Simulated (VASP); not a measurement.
Wanted: the native input for a VASP 6.6.1 run.

```
Task                   : single point
Functional             : LDA
Potentials or basis    : VASP PAW LDA potentials, release 64 (Ge_d, Cl)
Cutoff                 : 500 eV
k mesh                 : 5 × 5 × 3
Occupations            : fermi-dirac, width 0.02 eV
Spin                   : no spin polarisation
Dipole correction      : no
Further INCAR settings : ALGO = Normal; EDIFF = 1e-06; NBANDS = 21
```

The structure of GeCl2 lies in POSCAR:

```
GeCl2
1.0
    3.7800406960      0.0000000000      0.0000000000
   -1.8900203480      3.2736112701      0.0000000000
    0.0000000000      0.0000000000      5.6549778744
Ge Cl
1 2
Direct
    0.0000000000      0.0000000000      0.0000000000
    0.3333333333      0.6666666667      0.2576920642
    0.6666666667      0.3333333333      0.7423079358
```

The input as run:

INCAR

```
  PREC = Accurate
  ENCUT = 500
  EDIFF = 1E-6
  ISMEAR = -1
  SIGMA = 0.02
  LREAL = F
  LASPH = T
  NELM = 120
  ALGO = Normal
  ISIF = 2
  LWAVE = F
  LCHARG = T
  GGA = CA
  LELF = T
  LVHAR = T
  NBANDS = 21
  GGA_COMPAT = F
```

KPOINTS

```
Automatic mesh
0
Gamma
  5 5 3
```

Potentials or basis: VASP PAW LDA potentials, release 64 (Ge_d, Cl).

The run is started by

```console
$ cat potpaw_LDA.64/Ge_d/POTCAR potpaw_LDA.64/Cl/POTCAR > POTCAR
$ mpirun -np 1 vasp_std > vasp.out
```

Results of the run:

The pressure is 0.8 GPa, the largest force is 0.107 eV/Å and the band gap on the k mesh is 2.38 eV (least direct gap 2.57 eV).

Run time: 17 s on 1 thread of Intel Xeon 8259CL (shared host), peak memory 0.15 GiB.
